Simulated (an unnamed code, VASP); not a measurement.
# Two plane-wave programs on SnO

The input POSCAR:

```
SnO
1.0
    3.1319300000      0.0000000000      0.0000000000
    0.0000000000      3.1319300000      0.0000000000
    0.0000000000      0.0000000000      3.1319300000
Sn O
1 1
Direct
    0.0000000000      0.0000000000      0.0000000000
    0.5000000000      0.5000000000      0.5000000000
```

INCAR.step1

```
PREC = Accurate
ENCUT = 520
EDIFF = 1E-5
ISMEAR = -1
SIGMA = 0.05
LREAL = False
LASPH = True
NELM = 80
ALGO = Normal
ISIF = 2
LWAVE = True
LCHARG = False
GGA = PE
NBANDS = 17
```

Contents of INCAR.step2:

```
PREC = Accurate
ENCUT = 520
EDIFF = 1E-6
ISMEAR = -1
SIGMA = 0.05
LREAL = False
LASPH = True
NELM = 80
ALGO = Normal
ISIF = 2
LWAVE = False
LCHARG = False
GGA = PE
LHFCALC = True
AEXX = 0.5
HFSCREEN = 0.2
PRECFOCK = Normal
ISTART = 1
NBANDS = 17
```

The input KPOINTS:

```
Automatic mesh
0
Gamma
  5 5 5
```

File input:

```
crystal:
  lattice:
    - [3.13193, 0.0, 0.0]
    - [0.0, 3.13193, 0.0]
    - [0.0, 0.0, 3.13193]
  atoms:
    - { symbol: Sn, position: [0.0, 0.0, 0.0] }
    - { symbol: O, position: [0.5, 0.5, 0.5] }
hamiltonian:
  xc: { exchange: pbe, correlation: pbe, exx: { coeff: 0.5, omega: 0.2 } }
  pseudopotentials: { kind: paw }
kpoints:
  mp_grid: { grid: [5, 5, 5] }
scf:
  occupations: { method: fermi_dirac, width: 0.05 }
output:
  forces: true
  stress: true
  eigenvalues: true
```

Alike in both runs: task single point; functional PBE-based screened hybrid with a share of 0.5 of exact exchange and HFSCREEN = 0.2; k mesh 5 × 5 × 5; occupations fermi-dirac, width 0.05 eV; no spin polarisation.

```csv
,VASP,unnamed code
version,VASP 6.6.1,unnamed code
potentials or method,"VASP PAW PBE potentials, release 64 (Sn_d, O)",unnamed-code PAW
plane-wave cutoff (eV),520,420
valence electrons in the cell,20,20
```

```tsv
	VASP	unnamed code	unnamed code less VASP
gap on the k mesh at the Fermi level (eV)	2.72	2.72	-0.001
least direct gap on the mesh (eV)	3.20	3.20	-0.002
pressure (GPa)	-7.1	-7.3	-0.20
```

VASP's potentials were made for PBE, not for PBE-based screened hybrid.

Noted on the unnamed code's run: odd divisions of the mesh miss points on the zone boundary, where band edges often lie, so the gap on the mesh can be too wide.

Cost of the runs:

|  | VASP | unnamed code |
| --- | --- | --- |
| wall time | not given | 22 s |
| run on | 1 core | 2 threads |
| processor | Intel Xeon 6975P-C (Granite Rapids) | AMD EPYC 7R13 (Zen 3) |
| GPUs | none | 1 NVIDIA H100 GPU |
| launch command | `mpirun -np 1 vasp_std > vasp.out` | not recorded |

Each time is that of a single run on a host shared with other jobs, which can slow it. A run may also have computed things that aren't shown. The unnamed code was a development build.
